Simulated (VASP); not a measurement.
Runs of VASP 6.6.1 on BN. The structure is that of space group P6_3/mmc (No. 194), or close to it. The cells are those of the table. 

| task | cell | gap on the mesh (eV) | pressure (GPa) |
| --- | --- | --- | --- |
| relaxation of cell and atoms | relaxed to 20 GPa from a = 2.498, b = 2.498, c = 6.636 Å, angles 90.0, 90.0, 120.0°, 4 atoms | 3.95 | 19.9 |
| single point | a = 2.512, b = 2.512, c = 8.338 Å, angles 90.0, 90.0, 120.0°, 4 atoms | (a) | -0.1 |
| relaxation of cell and atoms | relaxed to 10 GPa from a = 2.498, b = 2.498, c = 6.636 Å, angles 90.0, 90.0, 120.0°, 4 atoms | 4.10 | 10.0 |
| single point | a = 2.467, b = 2.467, c = 5.157 Å, angles 90.0, 90.0, 120.0°, 4 atoms | 3.87 | 29.9 |
| relaxation of cell and atoms | relaxed to 40 GPa from a = 2.498, b = 2.498, c = 6.636 Å, angles 90.0, 90.0, 120.0°, 4 atoms | (b) | 40.0 |

Alike in all rows: level PBE; potentials or basis VASP PAW PBE potentials, release 64 (B, N); no spin polarisation; k mesh 12 × 12 × 4; cutoff (eV) 600; smearing gaussian 0.01 eV.

Problem. Estimate the missing entries.

Solution. (a) 4.40; (b) 3.88.

Caveats: the cell is relaxed towards a set pressure, so the run minimises the enthalpy, not the energy (at least some runs); this functional lacks dispersion, which binds layers or chains, so the pressure and a relaxed spacing across them are unreliable (at least some runs); the cell stands under pressure (at least some runs).

A k mesh can miss the band edges.

Wall time of the runs with 4 atoms in the input: PBE single point (2 runs), 26 to 65 s each; PBE cell relaxation (3 runs), 2.1 to 3.1 min each. They ran on one MPI rank of Intel Xeon (Emerald Rapids) or Intel Xeon 8481C. Launch command: `mpirun -np 1 vasp_std > vasp.out`. This isn't a like-for-like benchmark. The hosts were shared with other jobs, which can slow a run.
